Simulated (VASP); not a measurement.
# CdSe (C2) in VASP: further runs

Runs on CdSe. Level: PBEsol. Tasks: single point.

Program: VASP 6.6.1. These are calculated values, not measurements. Logs are shortened: lines on timing, memory, paths and dates and some standing lists are left out, and cuts for length are marked.

### Step 1. The cell of the first run

The structure is monoclinic, space group C2 (No. 5). Conventional cell: a = 5.175 Å, b = 6.083 Å, c = 3.834 Å, α = 90.00°, β = 127.71°, γ = 90.00°. Cd (site symmetry 2) has 4 Se at 2.45 to 2.57 Å within 3.2 Å. Se (site symmetry 2) has 4 Cd at 2.45 to 2.57 Å within 3.2 Å.

### Step 2. Single point, PBEsol (engineering shear strain xz -0.0733, normal strain along z -0.1500)

INCAR reads:

```
PREC = Accurate
ENCUT = 520
EDIFF = 1E-7
ISMEAR = 0
SIGMA = 0.05
LREAL = F
LASPH = T
NELM = 80
ALGO = Normal
ISIF = 2
LWAVE = F
LCHARG = T
GGA = PS
LELF = T
LVHAR = T
NBANDS = 16
```

KPOINTS reads:

```
Automatic mesh
0
Gamma
  10 10 10
```

POSCAR reads:

```
CdSe
1.0
   -0.1114639971      2.5851131655      3.0413096065
    3.0413096065     -0.1114639971      3.0413096065
    2.9298456094      2.4736491684      0.0000000000
Cd Se
1 1
Direct
    0.0000000000      0.0000000000      0.0000000000
    0.7500000000      0.7500000000      0.7500000000
```

Potentials or basis: VASP PAW PBE potentials, release 64 (Cd, Se).

Run with:

```sh
$ cat potpaw_PBE.64/Cd/POTCAR potpaw_PBE.64/Se/POTCAR > POTCAR
$ mpirun -np 1 vasp_std > vasp.out
```

OUTCAR:

```text
PREC = Accurate
   ENCUT = 520
   EDIFF = 1E-7
   ISMEAR = 0
   LREAL = F
   LASPH = T
   NELM = 80
   ISIF = 2
   GGA = PS

 ion  position               nearest neighbor table
   1  0.000  0.000  0.000-   2 2.45   2 2.45   2 2.57   2 2.57
   2  0.750  0.750  0.750-   1 2.45   1 2.45   1 2.57   1 2.57

  LATTYP: Found a base centered monoclinic cell.
 ALAT       =     5.1750301646
 B/A-ratio  =     1.1753785040
 C/A-ratio  =     0.7409504062
 COS(beta)  =    -0.6115995395

  Lattice vectors:

 A1 = (   0.1114639971,  -2.5851131655,   3.0413096065)
 A2 = (   0.1114639971,  -2.5851131655,  -3.0413096065)
 A3 = (   2.9298456094,   2.4736491684,   0.0000000000)

Analysis of symmetry for initial positions (statically):
=====================================================================
 Subroutine PRICEL returns:
 Original cell was already a primitive cell.

 Routine SETGRP: Setting up the symmetry group for a
 base centered monoclinic supercell.

 Subroutine GETGRP returns: Found  2 space group operations
 (whereof  2 operations were pure point group operations)
 out of a pool of  4 trial point group operations.

The static configuration has the point symmetry C_2 .

Analysis of symmetry for dynamics (positions and initial velocities):
=====================================================================
 Subroutine PRICEL returns:
 Original cell was already a primitive cell.

 Routine SETGRP: Setting up the symmetry group for a
 base centered monoclinic supercell.

 Subroutine GETGRP returns: Found  2 space group operations
 (whereof  2 operations were pure point group operations)
 out of a pool of  4 trial point group operations.

The dynamic configuration has the point symmetry C_2 .

 Subroutine INISYM returns: Found  2 space group operations
 (whereof  2 operations are pure point group operations),
 and found     1 'primitive' translations

----------------------------------------------------------------------------------------

                                     Primitive cell

  volume of cell :      47.7468

  direct lattice vectors                    reciprocal lattice vectors
    -0.111463997  2.585113166  3.041309607    -0.157563187  0.186621376  0.164402861
     3.041309607 -0.111463997  3.041309607     0.157563187 -0.186621376  0.164402861
     2.929845609  2.473649168  0.000000000     0.171762956  0.200821145 -0.164402861

  length of vectors
     3.993093841  4.302505371  3.834440703     0.294418065  0.294418065  0.311223305

  position of ions in fractional coordinates (direct lattice)
     0.000000000  0.000000000  0.000000000
     0.750000000  0.750000000  0.750000000

  ion indices of the primitive-cell ions
   primitive index   ion index
                 1           1
                 2           2

----------------------------------------------------------------------------------------

 KPOINTS: Automatic mesh

Automatic generation of k-mesh.
 Grid dimensions read from file:
 generate k-points for:   10   10   10

 Generating k-lattice:

  Cartesian coordinates                     Fractional coordinates (reciprocal lattice)
    -0.015756319  0.018662138  0.016440286     0.100000000  0.000000000  0.000000000
     0.015756319 -0.018662138  0.016440286     0.000000000  0.100000000 -0.000000000
     0.017176296  0.020082114 -0.016440286    -0.000000000 -0.000000000  0.100000000

  Length of vectors
     0.029441806  0.029441806  0.031122331

  Shift w.r.t. Gamma in fractional coordinates (k-lattice)
     0.000000000  0.000000000  0.000000000

 Subroutine IBZKPT returns following result:
 ===========================================

 Found    282 irreducible k-points:

 Following reciprocal coordinates:
            Coordinates               Weight
  0.000000  0.000000  0.000000      1.000000
  0.100000  0.000000  0.000000      4.000000
  0.200000  0.000000  0.000000      4.000000
  0.300000  0.000000  0.000000      4.000000
  0.400000  0.000000  0.000000      4.000000
  0.500000  0.000000  0.000000      2.000000
[... 16 lines left out ...]
  0.300000  0.300000  0.000000      2.000000
  0.400000  0.300000  0.000000      4.000000
 [... further k-points ...]
   k-points           NKPTS =    282   k-points in BZ     NKDIM =    282   number of bands    NBANDS=     16
   number of dos      NEDOS =    301   number of ions     NIONS =      2
   total plane-waves  NPLWV =  28800
   dimension x,y,z NGX =    30 NGY =   32 NGZ =   30
   dimension x,y,z NGXF=    60 NGYF=   64 NGZF=   60
   ions per type =               1   1
   NGX,Y,Z   is equivalent  to a cutoff of  12.49, 12.36, 13.01 a.u.
   NGXF,Y,Z  is equivalent  to a cutoff of  24.98, 24.73, 26.01 a.u.
 SYSTEM =  unknown system
   PREC   = accura    normal or accurate (medium, high low for compatibility)
   ISTART =      0    job   : 0-new  1-cont  2-samecut
   ICHARG =      2    charge: 1-file 2-atom 10-const
   ISPIN  =      1    spin polarized calculation?
   LNONCOLLINEAR =      F non collinear calculations
   LSORBIT =      F    spin-orbit coupling
   LASPH  =      T    aspherical Exc in radial PAW
   ENCUT  =  520.0 eV  38.22 Ry    6.18 a.u.   7.42  8.00  7.13*2*pi/ulx,y,z
   NELM   =     80;   NELMIN=  2; NELMDL= -5     # of ELM steps
   EDIFF  = 0.1E-06   stopping-criterion for ELM
   LREAL  =      F    real-space projection
   EDIFFG = 0.1E-05   stopping-criterion for IOM
   NSW    =      0    number of steps for IOM
   IBRION =     -1    ionic relax: 0-MD 1-quasi-New 2-CG
   NFREE  =      0    steps in history (QN), initial steepest desc. (CG)
   ISIF   =      2    stress and relaxation
   ISYM   =      2    0-nonsym 1-usesym 2-fastsym
   POTIM  = 0.5000    time-step for ionic-motion
   TEBEG  =    0.0;   TEEND  =   0.0 temperature during run
   PSTRESS=    0.0 pullay stress
   NELECT =      18.0000    total number of electrons
   NUPDOWN=      -1.0000    fix difference up-down
   EMIN   =  10.00;   EMAX   =-10.00  energy-range for DOS
   EFERMI =   0.00;   METHOD = LEGACY
   ISMEAR =     0;   SIGMA  =   0.05  broadening in eV -4-tet -1-fermi 0-gaus
   EFERMI_NEDOS =   21; number of points for ismear=-14 and -15
   IALGO  =     38    algorithm
   IMIX   =      4    mixing-type and parameters
     AMIX     =   0.40;   BMIX     =  1.00
     AMIX_MAG =   1.60;   BMIX_MAG =  1.00
  volume/ion in A,a.u.               =      23.87       161.11
  Fermi-wavevector in a.u.,A,eV,Ry     =   1.182636  2.234858 19.029480  1.398627
  Thomas-Fermi vector in A             =   2.318886
   LORBIT       =      0    0 simple, 1 ext, 2 COOP (PROOUT), +10 PAW based schemes
   GGA     = PS    functional components
   LHFCALC =     F    Hartree Fock is set to
   AEXX    =    0.0000 exact exchange contribution
   IVDW    =     0    specifies the selected vdW correction
   LEPSILON=     F    determine dielectric tensor
   LRPA    =     F    only Hartree local field effects (RPA)
 non-spin polarized calculation
 Gauss-broadening in eV      SIGMA  =   0.05
  energy-cutoff  :      520.00
  volume of cell :       47.75
 maximum number of plane-waves:      1310
 NGX is ok and might be reduce to    30

 number of electron      17.9999998 magnetization

 Free energy of the ion-electron system (eV)
  ---------------------------------------------------
  ext. energy  EPLUGINS =         0.00000000
  ---------------------------------------------------
  free energy    TOTEN  =        -5.79712918 eV

  energy without entropy =       -5.79712918  energy(sigma->0) =       -5.79712918

 E-fermi :   2.7720     XC(G=0):  -9.8913

 val. band max:        2.5607065678   @ k =   0.0000   0.0000   0.0000
 cond. band min:       2.9726295532   @ k =   0.0000   0.0000   0.0000
 fundamental gap:      0.4119229854
 Fermi energy:         2.7720073741

 k-point     1 :       0.0000    0.0000    0.0000
  band No.  band energies     occupation
      1     -11.4102      2.00000
      2      -6.3834      2.00000
      3      -6.3721      2.00000
      4      -6.2859      2.00000
      5      -5.8494      2.00000
      6      -5.7439      2.00000
[... 8 lines left out ...]
     15      12.4662      0.00000
     16      13.5277      0.00000

 k-point     2 :       0.1000    0.0000    0.0000
  band No.  band energies     occupation
      1     -11.3623      2.00000
      2      -6.3738      2.00000
      3      -6.3541      2.00000
      4      -6.2610      2.00000
      5      -5.8443      2.00000
      6      -5.7459      2.00000
[... 8 lines left out ...]
     15      12.6968      0.00000
     16      13.2760      0.00000

 k-point     3 :       0.2000    0.0000    0.0000
  band No.  band energies     occupation
      1     -11.2351      2.00000
      2      -6.3475      2.00000
      3      -6.3124      2.00000
      4      -6.1692      2.00000
      5      -5.8259      2.00000
      6      -5.7484      2.00000
[... 8 lines left out ...]
     15      12.3060      0.00000
     16      14.2509      0.00000

 k-point     4 :       0.3000    0.0000    0.0000
  band No.  band energies     occupation
      1     -11.0738      2.00000
      2      -6.3225      2.00000
      3      -6.2661      2.00000
      4      -5.9797      2.00000
      5      -5.7921      2.00000
      6      -5.7368      2.00000
[... 8 lines left out ...]
     15      12.7484      0.00000
     16      14.1212      0.00000

 k-point     5 :       0.4000    0.0000    0.0000
  band No.  band energies     occupation
      1     -10.9407      2.00000
      2      -6.3106      2.00000
      3      -6.2306      2.00000
      4      -5.8056      2.00000
      5      -5.7575      2.00000
      6      -5.6014      2.00000
[... 8 lines left out ...]
     15      13.8166      0.00000
     16      14.5728      0.00000

 k-point     6 :       0.5000    0.0000    0.0000
  band No.  band energies     occupation
      1     -10.8894      2.00000
      2      -6.3079      2.00000
      3      -6.2175      2.00000
      4      -5.7842      2.00000
      5      -5.7408      2.00000
      6      -5.4274      2.00000
[... 8 lines left out ...]
     15      14.5300      0.00000
     16      15.0624      0.00000

 k-point     7 :       0.1000    0.1000    0.0000
  band No.  band energies     occupation
      1     -11.3457      2.00000
      2      -6.3614      2.00000
      3      -6.3522      2.00000
      4      -6.2476      2.00000
      5      -5.8526      2.00000
      6      -5.7467      2.00000
[... 8 lines left out ...]
     15      13.0205      0.00000
     16      13.5595      0.00000

 k-point     8 :       0.2000    0.1000    0.0000
  band No.  band energies     occupation
      1     -11.2440      2.00000
      2      -6.3367      2.00000
      3      -6.3106      2.00000
      4      -6.1817      2.00000
      5      -5.8497      2.00000
      6      -5.7471      2.00000
[... 8 lines left out ...]
     15      12.8508      0.00000
     16      14.3012      0.00000

 k-point     9 :       0.3000    0.1000    0.0000
  band No.  band energies     occupation
      1     -11.0932      2.00000
      2      -6.3120      2.00000
      3      -6.2529      2.00000
      4      -6.0320      2.00000
      5      -5.8274      2.00000
      6      -5.7393      2.00000
[... 8 lines left out ...]
     15      12.9269      0.00000
     16      14.8131      0.00000
[... 172 lines left out ...]
 k-point    19 :       0.5000    0.2000    0.0000
  band No.  band energies     occupation
      1     -10.8271      2.00000
      2      -6.2693      2.00000
      3      -6.1397      2.00000
      4      -5.8422      2.00000
      5      -5.7666      2.00000
      6      -5.4179      2.00000
[... 8 lines left out ...]
     15      14.3781      0.00000
     16      14.9748      0.00000

 k-point    20 :      -0.4000    0.2000    0.0000
  band No.  band energies     occupation
      1     -10.8194      2.00000
      2      -6.2822      2.00000
      3      -6.1460      2.00000
      4      -5.8334      2.00000
      5      -5.7651      2.00000
      6      -5.3306      2.00000
[... 8 lines left out ...]
     15      13.9726      0.00000
     16      14.9784      0.00000

 k-point    21 :      -0.3000    0.2000   -0.0000
  band No.  band energies     occupation
      1     -10.8933      2.00000
      2      -6.3011      2.00000
      3      -6.1742      2.00000
      4      -5.8878      2.00000
      5      -5.7742      2.00000
      6      -5.5034      2.00000
[... 8 lines left out ...]
     15      14.2701      0.00000
     16      14.7877      0.00000

 k-point    22 :      -0.2000    0.2000    0.0000
  band No.  band energies     occupation
      1     -11.0198      2.00000
      2      -6.3239      2.00000
      3      -6.2221      2.00000
      4      -6.0013      2.00000
      5      -5.7877      2.00000
      6      -5.6615      2.00000
[... 8 lines left out ...]
     15      14.0524      0.00000
     16      14.4918      0.00000

 k-point    23 :       0.3000    0.3000    0.0000
  band No.  band energies     occupation
      1     -10.9521      2.00000
      2      -6.2185      2.00000
      3      -6.1806      2.00000
      4      -6.0012      2.00000
      5      -5.8386      2.00000
      6      -5.7093      2.00000
[... 8 lines left out ...]
     15      13.7012      0.00000
     16      16.8836      0.00000

 k-point    24 :       0.4000    0.3000    0.0000
  band No.  band energies     occupation
      1     -10.8445      2.00000
      2      -6.2059      2.00000
      3      -6.1255      2.00000
      4      -5.9318      2.00000
      5      -5.7751      2.00000
      6      -5.6365      2.00000
[... 8 lines left out ...]
     15      14.1162      0.00000
     16      16.2506      0.00000

 [... further k-points ...]

------------------------ aborting loop because EDIFF is reached ----------------------------------------

  FORCE on cell =-STRESS in cart. coord.  units (eV):
  Direction    XX          YY          ZZ          XY          YZ          ZX
  --------------------------------------------------------------------------------------
  -------------------------------------------------------------------------------------
  Total        3.8401071      3.6122354      3.8328323      1.8733358      0.0000000     -0.0000000
  in kB      128.8575709    121.2111708    128.6134607     62.8611361      0.0000000     -0.0000000
  external PRESSURE =     126.2274008 kB  Pullay stress =       0.0000000 kB

 VOLUME and BASIS-vectors are now :
 -----------------------------------------------------------------------------
  energy-cutoff  :      520.00
  volume of cell :       47.75
      direct lattice vectors                 reciprocal lattice vectors
    -0.111463997  2.585113166  3.041309607    -0.157563187  0.186621376  0.164402861
     3.041309607 -0.111463997  3.041309607     0.157563187 -0.186621376  0.164402861
     2.929845609  2.473649168  0.000000000     0.171762956  0.200821145 -0.164402861

 POSITION                                       TOTAL-FORCE (eV/Angst)
 -----------------------------------------------------------------------------------
      0.00000      0.00000      0.00000        -0.000000      0.000000      1.071089
      4.39477      3.71047      4.56196         0.000000      0.000000     -1.071089
 -----------------------------------------------------------------------------------
    total drift:                               -0.000001      0.000004     -0.000077

  FREE ENERGIE OF THE ION-ELECTRON SYSTEM (eV)
  ---------------------------------------------------
  free  energy   TOTEN  =        -5.7971291797 eV

  energy  without entropy=       -5.7971291797  energy(sigma->0) =       -5.79712918
```

Run time: 1.8 min. Hardware: 1 thread of AMD EPYC 9R45 (Zen 5), shared host; peak memory 0.32 GiB.

Results:

```
Free energy            : -5.7971 eV
Pressure               : 12.6 GPa
Largest force          : 1.071 eV/Å
Band gap on the k mesh : 0.41 eV
```

Forces on the atoms (eV/Å):
```
Cd   0.000  0.000  1.071
Se   0.000  0.000 -1.071
```

Stress tensor (GPa, compression positive):
```
12.89  6.29  0.00
 6.29 12.12  0.00
 0.00  0.00 12.86
```

Caveat: the cell differs from its parent crystal (engineering shear strain xz -0.0733, normal strain along z -0.1500); the cell stands under pressure; semilocal functionals underestimate gaps, and a narrow one can read as zero; the PAW data sets were made with another functional, which shifts forces and pressure a little.

### Step 3. Single point, PBEsol (engineering shear strain xz -0.2200, normal strain along z -0.1000)

INCAR reads:

```
SYSTEM = CdSe
ALGO = Normal ; EDIFF = 1E-7
ENCUT = 520 ; GGA = PS
ISIF = 2 ; ISMEAR = 0
LASPH = .True. ; LCHARG = .False.
LREAL = .False. ; LWAVE = .False.
NBANDS = 16 ; NELM = 100
PREC = Accurate ; SIGMA = 0.05
```

KPOINTS reads:

```
k-points
0
Gamma
  10 10 10
  0 0 0
```

POSCAR reads:

```
CdSe
1.0
   -0.3345440567      2.7371786459      3.0413096065
    3.0413096065     -0.3345440567      3.0413096065
    2.7067655498      2.4026345891      0.0000000000
Cd Se
1 1
Direct
    0.0000000000      0.0000000000      0.0000000000
    0.7500000000      0.7500000000      0.7500000000
```

Potentials or basis: VASP PAW PBE potentials, release 64 (Cd, Se).

Run with:

```sh
$ cat potpaw_PBE.64/Cd/POTCAR potpaw_PBE.64/Se/POTCAR > POTCAR
$ mpirun -np 1 vasp_std > vasp.out
```

It took 1.8 min on 1 thread of AMD EPYC 9R45 (Zen 5), shared host; peak memory 0.33 GiB.

Results (log left out):

* Free energy: -5.4125 eV
* Pressure: 13.1 GPa
* Largest force: 2.879 eV/Å
* Band gap on the k mesh: 0.08 eV (least direct gap 0.23 eV)

Forces on the atoms (eV/Å):
```
Cd   0.000  0.000  2.879
Se   0.000  0.000 -2.879
```

Stress tensor (GPa, compression positive):
```
13.55 16.56  0.00
16.56 12.32  0.00
 0.00  0.00 13.52
```

Levels at points of the mesh, in eV from the valence-band top:
```csv
k point,band 7,band 8,band 9,band 10,band 11,band 12
"(0.00, 0.00, 0.00)",-1.20,-1.01,-0.15,0.08,3.76,5.84
"(0.50, 0.00, 0.00)",-5.77,-1.58,-0.56,1.89,5.65,6.48
"(0.50, 0.50, 0.00)",-5.52,-3.68,-1.37,1.43,4.75,8.43
"(0.00, 0.00, 0.50)",-5.76,-2.24,-1.60,1.27,4.96,5.72
"(0.50, 0.00, 0.50)",-4.97,-3.22,-3.01,1.96,2.43,7.85
"(0.00, 0.50, 0.50)",-5.55,-2.67,-2.59,2.36,3.46,7.38
```

Caveat: the cell differs from its parent crystal (engineering shear strain xz -0.2200, normal strain along z -0.1000); the cell stands under pressure; semilocal functionals underestimate gaps, and a narrow one can read as zero; the PAW data sets were made with another functional, which shifts forces and pressure a little. A k mesh can miss the band edges.
